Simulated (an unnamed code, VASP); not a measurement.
**HfSn3S8 in VASP and in the unnamed code**

The input INCAR:

```
SYSTEM = HfSn3S8
ALGO     = Normal         ! electronic algorithm
EDIFF    = 1E-6           ! SCF threshold, eV
ENCUT    = 520            ! plane-wave cutoff, eV
GGA      = PE             ! functional
ISIF     = 2              ! what is computed and relaxed
ISMEAR   = 0              ! smearing method
LASPH    = .True.         ! aspherical terms in the spheres
LCHARG   = .False.        ! write CHGCAR
LREAL    = .False.        ! projectors in reciprocal space
LWAVE    = .False.        ! write WAVECAR
NBANDS   = 62             ! bands
NELM     = 80             ! most SCF steps
PREC     = Accurate       ! precision mode
SIGMA    = 0.02           ! smearing width, eV
```

Contents of KPOINTS:

```
k-points
0
Gamma
  12 12 1
  0 0 0
```

File POSCAR:

```
HfSn3S8
1.0
    3.6897010710      0.0000000029      0.0000000000
   -1.8448505380      3.1953748584      0.0000000000
    0.0000000000      0.0000000000     27.2738753207
Hf Sn S
1 3 8
Direct
    0.0000000000      0.0000000000      0.5000000000
    0.0000000000      0.0000000000      0.0000000000
    0.0000000000      0.0000000000      0.2515906398
    0.0000000000      0.0000000000      0.7484093602
    0.3333333333      0.6666666667      0.0543561016
    0.3333333333      0.6666666667      0.3059484847
    0.3333333333      0.6666666667      0.5524007576
    0.3333333333      0.6666666667      0.8027654918
    0.6666666667      0.3333333333      0.1972345082
    0.6666666667      0.3333333333      0.4475992424
    0.6666666667      0.3333333333      0.6940515153
    0.6666666667      0.3333333333      0.9456438984
```

Input for the unnamed code:

```yaml
crystal:
  lattice:
    - [3.689701071, 2.9e-09, 0.0]
    - [-1.844850538, 3.1953748584, 0.0]
    - [0.0, 0.0, 27.2738753207]
  atoms:
    - { symbol: Hf, position: [0.0, 0.0, 0.5] }
    - { symbol: Sn, position: [0.0, 0.0, 0.0] }
    - { symbol: Sn, position: [0.0, 0.0, 0.2515906398] }
    - { symbol: Sn, position: [0.0, 0.0, 0.7484093602] }
    - { symbol: S, position: [0.3333333333, 0.6666666667, 0.0543561016] }
    - { symbol: S, position: [0.3333333333, 0.6666666667, 0.3059484847] }
    - { symbol: S, position: [0.3333333333, 0.6666666667, 0.5524007576] }
    - { symbol: S, position: [0.3333333333, 0.6666666667, 0.8027654918] }
    - { symbol: S, position: [0.6666666667, 0.3333333333, 0.1972345082] }
    - { symbol: S, position: [0.6666666667, 0.3333333333, 0.4475992424] }
    - { symbol: S, position: [0.6666666667, 0.3333333333, 0.6940515153] }
    - { symbol: S, position: [0.6666666667, 0.3333333333, 0.9456438984] }
basis:
  ecutwfc: 420
kpoints:
  mp_grid: { grid: [12, 12, 1] }
hamiltonian:
  xc: pbe
scf:
  occupations: { method: gaussian, width: 0.02 }
output:
  forces: false
  stress: false
  eigenvalues: true
  eigenstates:
    kpoints:
      - [0.0, 0.0, 0.401042]
      - [0.011744683, -0.005872342, 0.401042]
      - [-0.011744683, 0.005872342, 0.401042]
      - [0.0, 0.010171194, 0.401042]
      - [0.0, -0.010171194, 0.401042]
      - [0.0, 0.0, 0.487857441]
      - [0.0, 0.0, 0.314226559]
      - [0.008304745, 0.003039748, 0.401042]
      - [-0.008304745, -0.003039748, 0.401042]
      - [0.008304745, -0.004152373, 0.462429787]
      - [-0.008304745, 0.004152373, 0.339654213]
      - [0.0, 0.00719212, 0.462429787]
      - [0.0, -0.00719212, 0.339654213]
      - [0.006780796, 0.002481944, 0.451164919]
      - [-0.006780796, -0.002481944, 0.350919081]
      - [0.0, 0.5, 0.0]
      - [0.011744683, 0.494127658, 0.0]
      - [-0.011744683, 0.505872342, 0.0]
      - [0.0, 0.510171194, 0.0]
      - [0.0, 0.489828806, 0.0]
      - [0.0, 0.5, 0.086815441]
      - [0.0, 0.5, -0.086815441]
      - [0.008304745, 0.503039748, 0.0]
      - [-0.008304745, 0.496960252, 0.0]
      - [0.008304745, 0.495847627, 0.061387787]
      - [-0.008304745, 0.504152373, -0.061387787]
      - [0.0, 0.50719212, 0.061387787]
      - [0.0, 0.49280788, -0.061387787]
      - [0.006780796, 0.502481944, 0.050122919]
      - [-0.006780796, 0.497518056, -0.050122919]
    e_range: [-2.706854, 2.706854]
checkpoint:
  read: start.run
  write: ck
  compress: false
  write_wavefunctions: false
  write_every: 100000
```

Alike in both runs: task single point; functional PBE; k mesh 12 × 12 × 1; occupations gaussian, width 0.02 eV; no spin polarisation.

|  | VASP | unnamed code |
| --- | --- | --- |
| version | VASP 6.6.1 | unnamed code |
| potentials or method | VASP PAW PBE potentials, release 64 (Hf_pv, Sn_d, S) | scalar-relativistic, plane waves, PAW |
| plane-wave cutoff (eV) | 520 | 420 |
| valence electrons in the cell | 100 | 116 |

The unnamed code gave:

```
gap on the k mesh at the Fermi level (eV) : 1.21
least direct gap on the mesh (eV)         : 1.76
```

Problem. Estimate VASP's values.

Solution. gap on the k mesh at the Fermi level (eV): 1.23; least direct gap on the mesh (eV): 1.76.

With one functional, cell and mesh, what is left measures potentials, basis and numerics. VASP's potentials hold 100 valence electrons a cell and the unnamed code's 116, so a difference there can come from the potentials and not from the codes.

Spin-orbit coupling is off throughout.

How long it took:

- unnamed code: 25 s of wall time on 1 thread of an Intel Xeon 6975P-C (Granite Rapids), started by `dft run input.yaml --threads 1 --pin off --max-ram 2560MiB --backend cpu --events-out ev --progress --plain --runs-dir out`.

Each run was timed once on a host shared with other jobs, which can slow it. A run may also have computed things that aren't shown. The unnamed code was a development build. These times show the scale of the cost.
